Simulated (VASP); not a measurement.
Li2Rh: single point with PBE

Crystal: Li2Rh.

```xyz
6
Lattice="0.0000 3.8361 3.9698 2.2231 0.0000 3.9698 2.2231 3.8361 0.0000" Properties=species:S:1:pos:R:3 pbc="T T T"
Li    1.1116    0.6368    1.9849
Li    1.1116    3.1993    1.9849
Li    2.2231    1.2813    3.9698
Li    2.2231    6.3909    3.9698
Rh    3.3347    5.7541    5.9546
Rh    2.2231    3.8361    3.9698
```

```json
{
 "Program": "VASP 6.6.1",
 "Task": "single point",
 "Functional": "PBE",
 "Potentials or basis": "VASP PAW PBE potentials, release 64 (Li_sv, Rh_pv)",
 "Cutoff": "520 eV",
 "k mesh": "6 × 6 × 6",
 "Occupations": "gaussian, width 0.1 eV",
 "Spin": "no spin polarisation",
 "Dipole correction": "no",
 "Further INCAR settings": "ALGO = Normal; EDIFF = 1e-06; NBANDS = 30"
}
```

```json
{
 "Largest force": "0.075 eV/Å",
 "Band gap on the k mesh": "zero (bands 21 and 22 overlap by 0.47 eV)"
}
```

Forces on the atoms (eV/Å):
```
Li   0.000  0.075  0.000
Li   0.000 -0.075  0.000
Li   0.000 -0.075  0.000
Li   0.000  0.075  0.000
Rh   0.000  0.000  0.000
Rh   0.000  0.000  0.000
```

Levels at points of the mesh, in eV from the Fermi level:
```csv
k point,band 17,band 18,band 19,band 20,band 21,band 22,band 23,band 24,band 25,band 26
"(0.00, 0.00, 0.00)",-1.53,-1.41,-1.28,-0.29,0.04,1.40,4.23,4.92,5.98,6.21
"(0.50, 0.00, 0.00)",-1.42,-1.33,-1.01,-0.83,-0.24,-0.14,1.68,2.79,3.73,4.90
"(0.50, 0.50, 0.00)",-1.70,-1.70,-0.46,-0.46,-0.12,-0.12,4.18,4.18,6.09,6.09
"(0.50, 0.00, 0.50)",-1.46,-1.46,-0.62,-0.62,0.11,0.11,1.74,1.74,5.74,5.74
"(0.00, 0.50, 0.50)",-1.20,-1.20,-1.19,-1.19,0.28,0.28,1.19,1.19,3.64,3.64
```

Wall time 72 s on 1 thread of AMD EPYC 9R45 96-Core Processor (Zen 5), on a shared host, peak memory 0.22 GiB.
